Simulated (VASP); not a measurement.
Input of a VASP 6.6.1 run:

INCAR

```
SYSTEM = Cu
  PREC = Accurate
  ENCUT = 600
  EDIFF = 1E-7
  ISMEAR = 0
  SIGMA = 0.1
  LREAL = .False.
  LASPH = .True.
  NELM = 120
  ALGO = Normal
  ISIF = 3
  LWAVE = .False.
  LCHARG = .False.
  GGA = RE
  IVDW = 12
  IBRION = 2
  NSW = 100
  EDIFFG = -0.002
  GGA_COMPAT = .False.
  NELMIN = 4
```

Contents of KPOINTS:

```
Automatic mesh
0
Gamma
  20 20 20
  0 0 0
```

Contents of POSCAR:

```
Cu
1.0
    0.0000000000      1.7850000000      1.7850000000
    1.7850000000      0.0000000000      1.7850000000
    1.7850000000      1.7850000000      0.0000000000
Cu
1
Direct
    0.0000000000      0.0000000000      0.0000000000
```

Potentials or basis: VASP PAW PBE potentials, release 64 (Cu).

Launch:

```console
$ cat potpaw_PBE.64/Cu/POTCAR > POTCAR
$ mpirun -np 1 vasp_std > vasp.out
```

Q: What does it give for the space group after relaxing (to 0.1 Å)?

A: Fm-3m (No. 225).

Q: Predict the relaxed volume.

A: 11.04 Å³/atom.

Final structure:
```
Cu
1.0
     0.00000    1.76714    1.76714
     1.76714    0.00000    1.76714
     1.76714    1.76714    0.00000
Cu
1
Direct
  0.00000 0.00000 0.00000
```

Caveat: the dispersion term is far too large for a dense solid, which distorts pressure and volume; the PAW data sets were made with another functional, which shifts forces and pressure a little.

Cost: the revPBE+D3(BJ) cell relaxation behind this needed 98 s of wall time on one MPI rank of Intel Xeon 8481C. The host was shared with other jobs.
